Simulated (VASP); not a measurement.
The system is Ru.

```
Ru
1.0
     4.76864    0.00000    0.00000
     0.00000    4.76864    0.00000
     0.00000    0.00000    4.76864
Ru
8
Direct
  0.00000 0.00000 0.00000
  0.50000 0.50000 0.50000
  0.25000 0.00000 0.50000
  0.75000 0.00000 0.50000
  0.50000 0.25000 0.00000
  0.50000 0.75000 0.00000
  0.00000 0.50000 0.25000
  0.00000 0.50000 0.75000
```

```yaml
Program: VASP 6.6.1
Task: relaxation of cell and atoms
Functional: PBEsol
Potentials_or_basis: VASP PAW PBE potentials, release 64 (Ru_pv)
Cutoff: 600 eV
k_mesh: 6 × 6 × 6
Occupations: fermi-dirac, width 0.1 eV
Spin: no spin polarisation
```

At the start: pressure 4.7 GPa; volume 13.55 Å³/atom.

Task: How do energy, volume and symmetry change on relaxing?

Result: Over 3 steps the energy falls by 2.8 meV/atom and the volume is 13.75 Å³/atom (+1.5 %); space group Pm-3n (No. 223, to 0.1 Å) before and after.

The path:
```
step  energy change (eV)  largest force (eV/Å)  pressure (GPa)  volume (Å³)
   1              0.0000                0.0000            4.70       108.44
   2              0.1705                0.0000          -12.31       114.79
   3             -0.0222                0.0000           -0.08       110.01
```

Final structure:
```cif
data_structure
_symmetry_space_group_name_H-M 'P 1'
_symmetry_Int_Tables_number 1
_cell_length_a 4.7916
_cell_length_b 4.7916
_cell_length_c 4.7916
_cell_angle_alpha 90.000
_cell_angle_beta 90.000
_cell_angle_gamma 90.000
_cell_volume 110.01
loop_
_atom_site_label
_atom_site_type_symbol
_atom_site_fract_x
_atom_site_fract_y
_atom_site_fract_z
_atom_site_occupancy
Ru1 Ru 0.00000 0.00000 0.00000 1
Ru2 Ru 0.50000 0.50000 0.50000 1
Ru3 Ru 0.25000 0.00000 0.50000 1
Ru4 Ru 0.75000 0.00000 0.50000 1
Ru5 Ru 0.50000 0.25000 0.00000 1
Ru6 Ru 0.50000 0.75000 0.00000 1
Ru7 Ru 0.00000 0.50000 0.25000 1
Ru8 Ru 0.00000 0.50000 0.75000 1
```

Caveat: the PAW data sets were made with another functional, which shifts forces and pressure a little.

Time and hardware: the PBEsol cell relaxation behind this (8 atoms in its input) took 11 min of wall time on one MPI rank of Intel Xeon (Emerald Rapids). The command was `mpirun -np 1 vasp_std > vasp.out`. The host was shared, so the time is rough.
